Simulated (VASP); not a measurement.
Write the native input for VASP 6.6.1 that does the following.

* Task: single point
* Functional: PBEsol
* Dispersion: D4
* Potentials or basis: VASP PAW PBE potentials, release 64 (Se, In_d)
* Cutoff: 400 eV
* k mesh: 12 × 12 × 1
* Occupations: gaussian, width 0.04 eV
* Spin: no spin polarisation
* Dipole correction: yes
* Further INCAR settings: ALGO = Normal; EDIFF = 1e-06; NBANDS = 27; NELMDL = -8

The structure of InSe (r.b) lies in POSCAR:

```
InSe
1.0
    3.9535531859      0.0000000000      0.0000000000
   -1.9767765929      3.4238774942      0.0000000000
    0.0000000000      0.0000000000     26.3400000000
Se In
2 2
Direct
    0.0000000000      0.0000000000      0.5069402701
    0.0000000000      0.0000000000      0.7110332098
    0.6666666667      0.3333333333      0.5567454049
    0.6666666667      0.3333333333      0.6616729435
```

These files were run (other wordings do the same):

INCAR

```
PREC = Accurate ; ENCUT = 400
EDIFF = 1E-6 ; ISMEAR = 0
SIGMA = 0.04 ; LREAL = False
LASPH = True ; NELM = 120
ALGO = Normal ; ISIF = 2
LWAVE = False ; LCHARG = False
LDIPOL = True ; IDIPOL = 3
DIPOL = 0.5 0.5 0.609 ; GGA = PS
IVDW = 13 ; NBANDS = 27
GGA_COMPAT = False ; NELMDL = -8
```

KPOINTS

```
Automatic mesh
0
Gamma
  12 12 1
```

Potentials or basis: VASP PAW PBE potentials, release 64 (Se, In_d).

Launch:

```console
$ cat potpaw_PBE.64/Se/POTCAR potpaw_PBE.64/In_d/POTCAR > POTCAR
$ mpirun -np 1 vasp_std > vasp.out
```

Results of the run:

The largest force is 0.058 eV/Å, the band gap on the k mesh is 1.83 eV, indirect (least direct gap 1.91 eV) and the dispersion energy per atom is -0.137 eV.

Caveat: the PAW data sets were made with another functional, which shifts forces and pressure a little; spin-orbit coupling is left out, which moves the levels of the heavy elements.

It took 6.1 min on 1 thread of AMD EPYC 7R43 64-Core Processor (Zen 3), with other jobs on the host, peak memory 0.36 GiB.
